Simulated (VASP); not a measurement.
# Rh (Cmcm) in VASP: notebook

The runs below take Rh through single point, with PBE.

Everything below comes from runs of VASP 6.6.1. Logs are shortened: lines on timing, memory, paths and dates and some standing lists are left out, and cuts for length are marked.

## 1. The cell of the first run

It takes space group Cmcm (No. 63, orthorhombic). Conventional cell: a = 3.803 Å, b = 3.803 Å, c = 3.803 Å, α = 90.00°, β = 90.00°, γ = 90.00°. Within 3.4 Å of Rh (site symmetry m2m) lie 12 Rh at 2.61 to 2.78 Å.

## 2. Single point, PBE (atoms displaced along a vibrational mode)

The input, INCAR:

```
SYSTEM = Rh
PREC = Accurate
ENCUT = 520
EDIFF = 1E-7
ISMEAR = 0
SIGMA = 0.15
LREAL = .False.
LASPH = .True.
NELM = 100
ALGO = Fast
ISIF = 2
LWAVE = .False.
LCHARG = .False.
GGA = PE
NBANDS = 22
```

The input, KPOINTS:

```
Automatic mesh
0
Gamma
  18 18 12
  0 0 0
```

The input, POSCAR:

```
Rh
1.0
    0.0000000000     -1.9015500000     -1.9015500000
    0.0000000000      1.9015500000     -1.9015500000
    3.8031000000      0.0000000000      0.0000000000
Rh
2
Direct
    0.5157766033      0.4842233967      0.5000000000
   -0.0157766033      0.0157766033      0.0000000000
```

Potentials or basis: VASP PAW PBE potentials, release 64 (Rh_pv).

On the command line:

```bash
$ cat potpaw_PBE.64/Rh_pv/POTCAR > POTCAR
$ mpirun -np 1 vasp_std > vasp.out
```

OUTCAR:

```text
SYSTEM = Rh
   PREC = Accurate
   ENCUT = 520
   EDIFF = 1E-7
   ISMEAR = 0
   LREAL = .False.
   LASPH = .True.
   NELM = 100
   ISIF = 2
   GGA = PE

 ion  position               nearest neighbor table
   1  0.516  0.484  0.500-   2 2.61   2 2.61   2 2.69   2 2.69   2 2.69   2 2.69   2 2.78   2 2.78

   2  0.984  0.016  0.000-   1 2.61   1 2.61   1 2.69   1 2.69   1 2.69   1 2.69   1 2.78   1 2.78

  LATTYP: Found a simple tetragonal cell.
 ALAT       =     2.6891977995
 C/A-ratio  =     1.4142135624

  Lattice vectors:

 A1 = (   0.0000000000,  -1.9015500000,  -1.9015500000)
 A2 = (   0.0000000000,   1.9015500000,  -1.9015500000)
 A3 = (   3.8031000000,   0.0000000000,   0.0000000000)

Analysis of symmetry for initial positions (statically):
=====================================================================
 Subroutine PRICEL returns:
 Original cell was already a primitive cell.

 Routine SETGRP: Setting up the symmetry group for a
 simple tetragonal supercell.

 Subroutine GETGRP returns: Found  8 space group operations
 (whereof  4 operations were pure point group operations)
 out of a pool of 16 trial point group operations.

The static configuration has the point symmetry C_2v.
 The point group associated with its full space group is D_2h.

Analysis of symmetry for dynamics (positions and initial velocities):
=====================================================================
 Subroutine PRICEL returns:
 Original cell was already a primitive cell.

 Routine SETGRP: Setting up the symmetry group for a
 simple tetragonal supercell.

 Subroutine GETGRP returns: Found  8 space group operations
 (whereof  4 operations were pure point group operations)
 out of a pool of 16 trial point group operations.

The dynamic configuration has the point symmetry C_2v.
 The point group associated with its full space group is D_2h.

 Subroutine INISYM returns: Found  8 space group operations
 (whereof  4 operations are pure point group operations),
 and found     1 'primitive' translations

----------------------------------------------------------------------------------------

                                     Primitive cell

  volume of cell :      27.5032

  direct lattice vectors                    reciprocal lattice vectors
     0.000000000 -1.901550000 -1.901550000     0.000000000 -0.262943388 -0.262943388
     0.000000000  1.901550000 -1.901550000     0.000000000  0.262943388 -0.262943388
     3.803100000  0.000000000  0.000000000     0.262943388  0.000000000  0.000000000

  length of vectors
     2.689197800  2.689197800  3.803100000     0.371858106  0.371858106  0.262943388

  position of ions in fractional coordinates (direct lattice)
     0.515776603  0.484223397  0.500000000
     0.984223397  0.015776603  0.000000000

  ion indices of the primitive-cell ions
   primitive index   ion index
                 1           1
                 2           2

----------------------------------------------------------------------------------------

 KPOINTS: Automatic mesh

Automatic generation of k-mesh.
 Grid dimensions read from file:
 generate k-points for:   18   18   12

 Generating k-lattice:

  Cartesian coordinates                     Fractional coordinates (reciprocal lattice)
     0.000000000 -0.014607966 -0.014607966     0.055555556  0.000000000  0.000000000
     0.000000000  0.014607966 -0.014607966     0.000000000  0.055555556  0.000000000
     0.021911949  0.000000000  0.000000000     0.000000000  0.000000000  0.083333333

  Length of vectors
     0.020658784  0.020658784  0.021911949

  Shift w.r.t. Gamma in fractional coordinates (k-lattice)
     0.000000000  0.000000000  0.000000000

 Subroutine IBZKPT returns following result:
 ===========================================

 Found    637 irreducible k-points:

 Following reciprocal coordinates:
            Coordinates               Weight
  0.000000  0.000000  0.000000      1.000000
  0.055556  0.000000  0.000000      4.000000
  0.111111  0.000000  0.000000      4.000000
  0.166667  0.000000  0.000000      4.000000
  0.222222  0.000000  0.000000      4.000000
  0.277778  0.000000  0.000000      4.000000
[... 16 lines left out ...]
  0.388889  0.055556  0.000000      4.000000
 -0.055556  0.388889  0.000000      4.000000
 [... further k-points ...]
   k-points           NKPTS =    637   k-points in BZ     NKDIM =    637   number of bands    NBANDS=     22
   number of dos      NEDOS =    301   number of ions     NIONS =      2
   total plane-waves  NPLWV =  11200
   dimension x,y,z NGX =    20 NGY =   20 NGZ =   28
   dimension x,y,z NGXF=    40 NGYF=   40 NGZF=   56
   ions per type =               2
   NGX,Y,Z   is equivalent  to a cutoff of  12.36, 12.36, 12.24 a.u.
   NGXF,Y,Z  is equivalent  to a cutoff of  24.73, 24.73, 24.48 a.u.
 SYSTEM =  Rh
   PREC   = accura    normal or accurate (medium, high low for compatibility)
   ISTART =      0    job   : 0-new  1-cont  2-samecut
   ICHARG =      2    charge: 1-file 2-atom 10-const
   ISPIN  =      1    spin polarized calculation?
   LNONCOLLINEAR =      F non collinear calculations
   LSORBIT =      F    spin-orbit coupling
   LASPH  =      T    aspherical Exc in radial PAW
   ENCUT  =  520.0 eV  38.22 Ry    6.18 a.u.   5.00  5.00  7.07*2*pi/ulx,y,z
   NELM   =    100;   NELMIN=  2; NELMDL= -5     # of ELM steps
   EDIFF  = 0.1E-06   stopping-criterion for ELM
   LREAL  =      F    real-space projection
   EDIFFG = 0.1E-05   stopping-criterion for IOM
   NSW    =      0    number of steps for IOM
   IBRION =     -1    ionic relax: 0-MD 1-quasi-New 2-CG
   NFREE  =      0    steps in history (QN), initial steepest desc. (CG)
   ISIF   =      2    stress and relaxation
   ISYM   =      2    0-nonsym 1-usesym 2-fastsym
   POTIM  = 0.5000    time-step for ionic-motion
   TEBEG  =    0.0;   TEEND  =   0.0 temperature during run
   PSTRESS=    0.0 pullay stress
   NELECT =      30.0000    total number of electrons
   NUPDOWN=      -1.0000    fix difference up-down
   EMIN   =  10.00;   EMAX   =-10.00  energy-range for DOS
   EFERMI =   0.00;   METHOD = LEGACY
   ISMEAR =     0;   SIGMA  =   0.15  broadening in eV -4-tet -1-fermi 0-gaus
   EFERMI_NEDOS =   21; number of points for ismear=-14 and -15
   IALGO  =     68    algorithm
   IMIX   =      4    mixing-type and parameters
     AMIX     =   0.40;   BMIX     =  1.00
     AMIX_MAG =   1.60;   BMIX_MAG =  1.00
  volume/ion in A,a.u.               =      13.75        92.80
  Fermi-wavevector in a.u.,A,eV,Ry     =   1.685211  3.184586 38.639656  2.839935
  Thomas-Fermi vector in A             =   2.768095
   LORBIT       =      0    0 simple, 1 ext, 2 COOP (PROOUT), +10 PAW based schemes
   GGA     = PE    functional components
   LHFCALC =     F    Hartree Fock is set to
   AEXX    =    0.0000 exact exchange contribution
   IVDW    =     0    specifies the selected vdW correction
   LEPSILON=     F    determine dielectric tensor
   LRPA    =     F    only Hartree local field effects (RPA)
 non-spin polarized calculation
 RMM-DIIS sequential band-by-band and
 Gauss-broadening in eV      SIGMA  =   0.15
  energy-cutoff  :      520.00
  volume of cell :       27.50
 maximum number of plane-waves:       776
   NGX = 11   NGY = 11   NGZ = 15

 number of electron      30.0000006 magnetization

 Free energy of the ion-electron system (eV)
  ---------------------------------------------------
  ext. energy  EPLUGINS =         0.00000000
  ---------------------------------------------------
  free energy    TOTEN  =       -14.47332848 eV

  energy without entropy =      -14.44368017  energy(sigma->0) =      -14.45850433

 E-fermi :  11.9098     XC(G=0): -14.0276

 val. band max:       11.9079955186   @ k =   0.2778   0.2778   0.0833
 cond. band min:      11.9101371400   @ k =   0.3889   0.2222   0.0833
 fundamental gap:      0.0021416214
 Fermi energy:        11.9097576506

 k-point     1 :       0.0000    0.0000    0.0000
  band No.  band energies     occupation
      1     -35.1895      2.00000
      2     -34.7525      2.00000
      3     -34.7379      2.00000
      4     -34.4806      2.00000
      5     -34.4777      2.00000
      6     -34.4755      2.00000
[... 14 lines left out ...]
     21      25.3156      0.00000
     22      28.0231      0.00000

 k-point     2 :       0.0556    0.0000    0.0000
  band No.  band energies     occupation
      1     -35.1833      2.00000
      2     -34.7585      2.00000
      3     -34.7390      2.00000
      4     -34.4908      2.00000
      5     -34.4847      2.00000
      6     -34.4774      2.00000
[... 14 lines left out ...]
     21      25.4869      0.00000
     22      28.1411      0.00000

 k-point     3 :       0.1111    0.0000    0.0000
  band No.  band energies     occupation
      1     -35.1651      2.00000
      2     -34.7847      2.00000
      3     -34.7330      2.00000
      4     -34.5314      2.00000
      5     -34.4969      2.00000
      6     -34.4802      2.00000
[... 14 lines left out ...]
     21      25.9992      0.00000
     22      28.4738      0.00000

 k-point     4 :       0.1667    0.0000    0.0000
  band No.  band energies     occupation
      1     -35.1356      2.00000
      2     -34.8269      2.00000
      3     -34.7209      2.00000
      4     -34.5935      2.00000
      5     -34.5172      2.00000
      6     -34.4851      2.00000
[... 14 lines left out ...]
     21      26.7957      0.00000
     22      28.9537      0.00000

 k-point     5 :       0.2222    0.0000    0.0000
  band No.  band energies     occupation
      1     -35.0964      2.00000
      2     -34.8775      2.00000
      3     -34.7101      2.00000
      4     -34.6646      2.00000
      5     -34.5452      2.00000
      6     -34.4922      2.00000
[... 417 lines left out ...]
 k-point    22 :      -0.0556    0.3333    0.0000
  band No.  band energies     occupation
      1     -34.9926      2.00000
      2     -34.9730      2.00000
      3     -34.8484      2.00000
      4     -34.6613      2.00000
      5     -34.6233      2.00000
      6     -34.5235      2.00000
[... 14 lines left out ...]
     21      27.9585      0.00000
     22      29.4725      0.00000

 k-point    23 :       0.3889    0.0556    0.0000
  band No.  band energies     occupation
      1     -35.0060      2.00000
      2     -34.9393      2.00000
      3     -34.9169      2.00000
      4     -34.6674      2.00000
      5     -34.6396      2.00000
      6     -34.5376      2.00000
[... 14 lines left out ...]
     21      27.0657      0.00000
     22      28.5338      0.00000

 k-point    24 :      -0.0556    0.3889    0.0000
  band No.  band energies     occupation
      1     -35.0040      2.00000
      2     -34.9390      2.00000
      3     -34.9191      2.00000
      4     -34.6677      2.00000
      5     -34.6394      2.00000
      6     -34.5375      2.00000
[... 14 lines left out ...]
     21      27.0880      0.00000
     22      28.5436      0.00000

 [... further k-points ...]
[... 5 lines left out ...]
  --------------------------------------------------------------------------------------
  -------------------------------------------------------------------------------------
  Total        1.3134348      1.2868877      0.9413222      0.0000000      0.0000000      0.0000000
  in kB       76.5131116     74.9666282     54.8359817      0.0000000      0.0000000      0.0000000
  external PRESSURE =      68.7719072 kB  Pullay stress =       0.0000000 kB

 VOLUME and BASIS-vectors are now :
 -----------------------------------------------------------------------------
  energy-cutoff  :      520.00
  volume of cell :       27.50
      direct lattice vectors                 reciprocal lattice vectors
     0.000000000 -1.901550000 -1.901550000     0.000000000 -0.262943388 -0.262943388
     0.000000000  1.901550000 -1.901550000     0.000000000  0.262943388 -0.262943388
     3.803100000  0.000000000  0.000000000     0.262943388  0.000000000  0.000000000

 POSITION                                       TOTAL-FORCE (eV/Angst)
 -----------------------------------------------------------------------------------
      1.90155     -0.06000     -1.90155         0.000000      0.804006      0.000000
      0.00000     -1.84155     -1.90155         0.000000     -0.804006      0.000000
 -----------------------------------------------------------------------------------
    total drift:                               -0.000000      0.000000      0.000000

  FREE ENERGIE OF THE ION-ELECTRON SYSTEM (eV)
  ---------------------------------------------------
  free  energy   TOTEN  =       -14.4733284810 eV

  energy  without entropy=      -14.4436801748  energy(sigma->0) =      -14.45850433
```

It took 3.1 min on 1 thread of Intel Xeon Platinum 8375C at 2.90GHz (Ice Lake), shared host; peak memory 0.37 GiB.

What came out:

- Free energy: -14.4733 eV
- Pressure: 6.9 GPa
- Largest force: 0.804 eV/Å
- Band gap on the k mesh: zero (bands 15 and 16 overlap by 2.37 eV)

Forces on the atoms (eV/Å):
```
Rh   0.000  0.804  0.000
Rh   0.000 -0.804  0.000
```

Caveat: the cell differs from its parent crystal (atoms displaced along a vibrational mode); the cell stands under pressure.

[end of part 1 of 2]
